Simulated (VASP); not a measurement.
## TiC2S2N2: single point with PBE

The system is TiC2S2N2.

```
Ti N C S
1.0
     0.00000    3.64997    0.00000
     5.29863   -1.82498    0.00000
     1.86996    0.00000   -5.92749
Ti N C S
1 2 2 2
Direct
  0.00000 0.00000 0.00000
  0.86750 0.73500 0.83010
  0.13250 0.26500 0.16990
  0.76330 0.52660 0.79140
  0.23670 0.47340 0.20860
  0.62220 0.24440 0.74570
  0.37780 0.75560 0.25430
```

```yaml
Program: VASP 6.6.1
Task: single point
Functional: PBE
Potentials_or_basis: VASP PAW PBE potentials, release 64 (Ti_sv, N, C, S)
Cutoff: 520 eV
k_mesh: 5 × 5 × 3
Occupations: gaussian, width 0.1257 eV
Spin: no spin polarisation
Dipole_correction: no
Further_INCAR_settings: ALGO = Normal; EDIFF = 1e-07; NBANDS = 30
```

```json
{"Pressure": "4.2 GPa", "Largest force": "1.959 eV/Å", "Band gap on the k mesh": "zero (bands 21 and 22 overlap by 0.37 eV)"}
```

Forces in eV/Å, atoms in the order of the input:
```
Ti   0.000  0.000  0.000
N   -1.042  0.000  0.139
N    1.042  0.000 -0.139
C    1.957  0.000 -0.084
C   -1.957  0.000  0.084
S   -1.290  0.000  0.953
S    1.290  0.000 -0.953
```

Stress tensor (GPa, compression positive):
```
 6.35  0.00 -1.67
 0.00  1.11  0.00
-1.67  0.00  5.09
```

Levels at points of the mesh, in eV from the Fermi level:
```tsv
k point	band 18	band 19	band 20	band 21	band 22	band 23	band 24	band 25
(0.00, 0.00, 0.00)	-3.82	-3.26	-3.21	-0.27	0.33	0.57	1.93	2.07
```

It took 62 s on 1 thread of Intel(R) Xeon(R) Platinum 8488C (Sapphire Rapids), on a shared host, peak memory 0.26 GiB.

Caveat: the k points lie up to 0.37 Å⁻¹ apart; this functional lacks dispersion, which binds layers or chains, so the pressure and a relaxed spacing across them are unreliable; forces of over 1 eV/Å act on the atoms, so gaps and moduli don't describe the material at rest.
